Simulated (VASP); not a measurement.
A run of VASP 6.6.1 is set up as follows.

POSCAR

```
BN
1.0
    2.5040000000      0.0000000000      0.0000000000
   -1.2520000000      2.1685276111      0.0000000000
    0.0000000000      0.0000000000     20.0000000000
B N
1 1
Direct
    0.3333333333      0.6666666667      0.5000000000
    0.6666666667      0.3333333333      0.5000000000
```

File INCAR.step1:

```
SYSTEM = BN
  ALGO = Normal
  EDIFF = 1E-8
  ENCUT = 500
  GGA = PE
  ISMEAR = 0
  LASPH = .TRUE.
  LCHARG = .FALSE.
  LREAL = .FALSE.
  LWAVE = .TRUE.
  NELM = 100
  PREC = Accurate
  SIGMA = 0.01
```

INCAR.step2

```
SYSTEM = BN
  ALGO = Exact
  EDIFF = 1E-8
  ENCUT = 500
  GGA = PE
  ISMEAR = 0
  ISTART = 1
  LASPH = .TRUE.
  LCHARG = .FALSE.
  LOPTICS = .TRUE.
  LREAL = .FALSE.
  LWAVE = .TRUE.
  NBANDS = 366
  NELM = 1
  PREC = Accurate
  SIGMA = 0.01
```

File INCAR.step3:

```
SYSTEM = BN
  ALGO = EVGW0
  EDIFF = 1E-8
  ENCUT = 500
  ENCUTGW = 86.7
  GGA = PE
  ISMEAR = 0
  ISTART = 1
  LASPH = .TRUE.
  LCHARG = .FALSE.
  LREAL = .FALSE.
  LWAVE = .FALSE.
  NBANDS = 366
  NBANDSGW = 12
  NELMGW = 1
  NOMEGA = 96
  OMEGAMAX = 30
  PREC = Accurate
  PRECFOCK = Fast
  SIGMA = 0.01
```

File KPOINTS:

```
k-points
0
G
  9 9 1
  0 0 0
```

Potentials or basis: VASP PAW PBE potentials, release 64 (B_GW, N_GW).

Command:

```sh
$ cat potpaw_PBE.64/B_GW/POTCAR potpaw_PBE.64/N_GW/POTCAR > POTCAR
$ cp INCAR.step1 INCAR
$ mpirun -np 1 vasp_std > vasp.out
$ cp INCAR.step2 INCAR
$ mpirun -np 1 vasp_std > vasp.out
$ cp INCAR.step3 INCAR
$ mpirun -np 1 vasp_std > vasp.out
```

(1) Predict the quasiparticle gap.

(2) What does it give for the least direct quasiparticle gap?

(3) What does it give for the least direct gap of the starting levels on the mesh?

## Answers

(1) 6.53 eV.

(2) 7.42 eV.

(3) 4.70 eV.

Caveat: bands, screening cutoff and mesh are small and nothing is extrapolated, so the quasiparticle values aren't converged; there is no dipole correction, which matters where the two faces differ.

Run time: the VASP run behind this (2 atoms in its input) took 16 min of wall time on one MPI rank of AMD EPYC 9R45 (Zen 5). The host was shared with other jobs.
